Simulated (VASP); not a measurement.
# Os (Fm-3m) in VASP: single point with r2SCAN

Aim: the single point of Os with r2SCAN.

All numbers are computed with VASP 6.6.1; they aren't measurements. Logs are shortened: lines on timing, memory, paths and dates and some standing lists are left out, and cuts for length are marked.

## Step 1: The cell of the first run

It takes space group Fm-3m (No. 225, cubic). Conventional cell: a = 3.832 Å, b = 3.832 Å, c = 3.832 Å, α = 90.00°, β = 90.00°, γ = 90.00°. Within 3.6 Å of Os (site symmetry m-3m) lie 12 Os at 2.71 Å.

This isn't the form of Os at room conditions, which is hcp.

## Step 2: Single point, r2SCAN

Input file POSCAR:

```
Os
1.0
    0.0000000000      1.9159482181      1.9159482181
    1.9159482181      0.0000000000      1.9159482181
    1.9159482181      1.9159482181      0.0000000000
Os
1
Direct
    0.0000000000      0.0000000000      0.0000000000
```

Input file INCAR.step1:

```
SYSTEM = Os
PREC = Accurate
ENCUT = 520
ISMEAR = 0
SIGMA = 0.05
LREAL = .FALSE.
LASPH = .TRUE.
NELM = 100
NBANDS = 10
GGA = PE
ALGO = Normal
EDIFF = 1E-4
LWAVE = .TRUE.
LCHARG = .FALSE.
```

Input file INCAR.step2:

```
SYSTEM = Os
PREC = Accurate
ENCUT = 520
EDIFF = 1E-6
ISMEAR = 0
SIGMA = 0.05
LREAL = .FALSE.
LASPH = .TRUE.
NELM = 100
ALGO = Normal
ISIF = 2
LWAVE = .FALSE.
LCHARG = .FALSE.
METAGGA = R2SCAN
LMIXTAU = .TRUE.
NBANDS = 10
ISTART = 1
```

Input file KPOINTS:

```
Automatic mesh
0
G
  18 18 18
  0 0 0
```

Potentials or basis: VASP PAW PBE potentials, release 64 (Os).

Run with:

```
$ cat potpaw_PBE.64/Os/POTCAR > POTCAR
$ cp INCAR.step1 INCAR
$ mpirun -np 1 vasp_std > vasp.out
$ cp INCAR.step2 INCAR
$ mpirun -np 1 vasp_std > vasp.out
```

OUTCAR:

```text
SYSTEM = Os
   PREC = Accurate
   ENCUT = 520
   EDIFF = 1E-6
   ISMEAR = 0
   LREAL = .FALSE.
   LASPH = .TRUE.
   NELM = 100
   ISIF = 2
   METAGGA = R2SCAN
   ISTART = 1

 ion  position               nearest neighbor table
   1  0.000  0.000  0.000-

  LATTYP: Found a face centered cubic cell.
 ALAT       =     3.8318964362

  Lattice vectors:

 A1 = (   0.0000000000,   1.9159482181,   1.9159482181)
 A2 = (   1.9159482181,   0.0000000000,   1.9159482181)
 A3 = (   1.9159482181,   1.9159482181,   0.0000000000)

Analysis of symmetry for initial positions (statically):
=====================================================================
 Subroutine PRICEL returns:
 Original cell was already a primitive cell.

 Routine SETGRP: Setting up the symmetry group for a
 face centered cubic supercell.

 Subroutine GETGRP returns: Found 48 space group operations
 (whereof 48 operations were pure point group operations)
 out of a pool of 48 trial point group operations.

The static configuration has the point symmetry O_h .

Analysis of symmetry for dynamics (positions and initial velocities):
=====================================================================
 Subroutine PRICEL returns:
 Original cell was already a primitive cell.

 Routine SETGRP: Setting up the symmetry group for a
 face centered cubic supercell.

 Subroutine GETGRP returns: Found 48 space group operations
 (whereof 48 operations were pure point group operations)
 out of a pool of 48 trial point group operations.

The dynamic configuration has the point symmetry O_h .

 Subroutine INISYM returns: Found 48 space group operations
 (whereof 48 operations are pure point group operations),
 and found     1 'primitive' translations

----------------------------------------------------------------------------------------

                                     Primitive cell

  volume of cell :      14.0663

  direct lattice vectors                    reciprocal lattice vectors
     0.000000000  1.915948218  1.915948218    -0.260967387  0.260967387  0.260967387
     1.915948218  0.000000000  1.915948218     0.260967387 -0.260967387  0.260967387
     1.915948218  1.915948218  0.000000000     0.260967387  0.260967387 -0.260967387

  length of vectors
     2.709559955  2.709559955  2.709559955     0.452008773  0.452008773  0.452008773

  position of ions in fractional coordinates (direct lattice)
     0.000000000  0.000000000  0.000000000

  ion indices of the primitive-cell ions
   primitive index   ion index
                 1           1
[... 77 lines left out ...]
   NFREE  =      0    steps in history (QN), initial steepest desc. (CG)
   ISIF   =      2    stress and relaxation
   ISYM   =      2    0-nonsym 1-usesym 2-fastsym
   POTIM  = 0.5000    time-step for ionic-motion
   TEBEG  =    0.0;   TEEND  =   0.0 temperature during run
   PSTRESS=    0.0 pullay stress
   NELECT =       8.0000    total number of electrons
   NUPDOWN=      -1.0000    fix difference up-down
   EMIN   =  10.00;   EMAX   =-10.00  energy-range for DOS
   EFERMI =   0.00;   METHOD = LEGACY
   ISMEAR =     0;   SIGMA  =   0.05  broadening in eV -4-tet -1-fermi 0-gaus
   EFERMI_NEDOS =   21; number of points for ismear=-14 and -15
   IALGO  =     38    algorithm
   IMIX   =      4    mixing-type and parameters
     AMIX     =   0.40;   BMIX     =  1.00
     AMIX_MAG =   1.60;   BMIX_MAG =  1.00
  volume/ion in A,a.u.               =      14.07        94.92
  Fermi-wavevector in a.u.,A,eV,Ry     =   1.356369  2.563165 25.031125  1.839736
  Thomas-Fermi vector in A             =   2.483378
   LORBIT       =      0    0 simple, 1 ext, 2 COOP (PROOUT), +10 PAW based schemes
   METAGGA = R2SCAN    functional components
   LHFCALC =     F    Hartree Fock is set to
   AEXX    =    0.0000 exact exchange contribution
   IVDW    =     0    specifies the selected vdW correction
   LEPSILON=     F    determine dielectric tensor
   LRPA    =     F    only Hartree local field effects (RPA)
 non-spin polarized calculation
 Gauss-broadening in eV      SIGMA  =   0.05
  energy-cutoff  :      520.00
  volume of cell :       14.07
 maximum number of plane-waves:       392
   NGX =  9   NGY =  9   NGZ =  9

 number of electron       8.0000000 magnetization

 Free energy of the ion-electron system (eV)
  ---------------------------------------------------
  ext. energy  EPLUGINS =         0.00000000
  ---------------------------------------------------
  free energy    TOTEN  =       -52.85498870 eV

  energy without entropy =      -52.85424557  energy(sigma->0) =      -52.85461714

 E-fermi :   9.0036     XC(G=0): -15.3515

 val. band max:        8.9644162704   @ k =  -0.2778   0.1667   0.0000
 cond. band min:       9.0270629984   @ k =  -0.2222   0.2778   0.0556
 fundamental gap:      0.0626467280
 Fermi energy:         9.0035651453

 k-point     1 :       0.0000    0.0000    0.0000
  band No.  band energies     occupation
      1      -2.2039      2.00000
      2       5.9624      2.00000
      3       5.9624      2.00000
      4       5.9624      2.00000
      5       9.0901      0.01435
      6       9.0901      0.01435
      7      23.9958      0.00000
      8      30.1288      0.00000
      9      30.1288      0.00000
     10      30.1288      0.00000
[... 287 lines left out ...]
 k-point    24 :      -0.2222    0.0556    0.0000
  band No.  band energies     occupation
      1       0.2053      2.00000
      2       5.0902      2.00000
      3       6.4520      2.00000
      4       6.5719      2.00000
      5       8.7135      2.00000
      6       9.7375      0.00000
      7      24.3902      0.00000
      8      27.5635      0.00000
      9      33.0026      0.00000
     10      34.3000      0.00000

 [... further k-points ...]

------------------------ aborting loop because EDIFF is reached ----------------------------------------

  FORCE on cell =-STRESS in cart. coord.  units (eV):
  Direction    XX          YY          ZZ          XY          YZ          ZX
  --------------------------------------------------------------------------------------
  -------------------------------------------------------------------------------------
  Total        0.0877081      0.0877081      0.0877081     -0.0000000      0.0000000      0.0000000
  in kB        9.9900768      9.9900768      9.9900768     -0.0000000      0.0000000      0.0000000
  external PRESSURE =       9.9900768 kB  Pullay stress =       0.0000000 kB

 VOLUME and BASIS-vectors are now :
 -----------------------------------------------------------------------------
  energy-cutoff  :      520.00
  volume of cell :       14.07
      direct lattice vectors                 reciprocal lattice vectors
     0.000000000  1.915948218  1.915948218    -0.260967387  0.260967387  0.260967387
     1.915948218  0.000000000  1.915948218     0.260967387 -0.260967387  0.260967387
     1.915948218  1.915948218  0.000000000     0.260967387  0.260967387 -0.260967387

 POSITION                                       TOTAL-FORCE (eV/Angst)
 -----------------------------------------------------------------------------------
      0.00000      0.00000      0.00000         0.000000      0.000000      0.000000
 -----------------------------------------------------------------------------------
    total drift:                                0.000000      0.000000     -0.000000

  FREE ENERGIE OF THE ION-ELECTRON SYSTEM (eV)
  ---------------------------------------------------
  free  energy   TOTEN  =       -52.8549887020 eV

  energy  without entropy=      -52.8542455693  energy(sigma->0) =      -52.85461714
```

Run time: 91 s. Hardware: 1 thread of Intel Xeon Platinum 8488C (Sapphire Rapids), shared host; peak memory 0.15 GiB.

Results:

* Free energy: -52.8550 eV
* Pressure: 1.0 GPa
* Band gap on the k mesh: zero (bands 4 and 5 overlap by 3.93 eV)

Levels at points of the mesh, in eV from the Fermi level:
| k point | band 2 | band 3 | band 4 | band 5 | band 6 | band 7 |
| --- | --- | --- | --- | --- | --- | --- |
| (0.00, 0.00, 0.00) | -3.04 | -3.04 | -3.04 | 0.09 | 0.09 | 14.99 |
| (0.50, 0.00, 0.00) | -3.22 | -3.22 | -0.20 | 2.58 | 2.58 | 9.48 |
| (0.50, 0.50, 0.00) | -7.10 | 2.47 | 2.52 | 3.30 | 3.30 | 12.92 |

Caveat: the PAW data sets were made with another functional, which shifts forces and pressure a little; spin-orbit coupling is left out, which moves the levels of the heavy elements.

The gap in the log of VASP goes by the Fermi energy; the results here count the filled bands.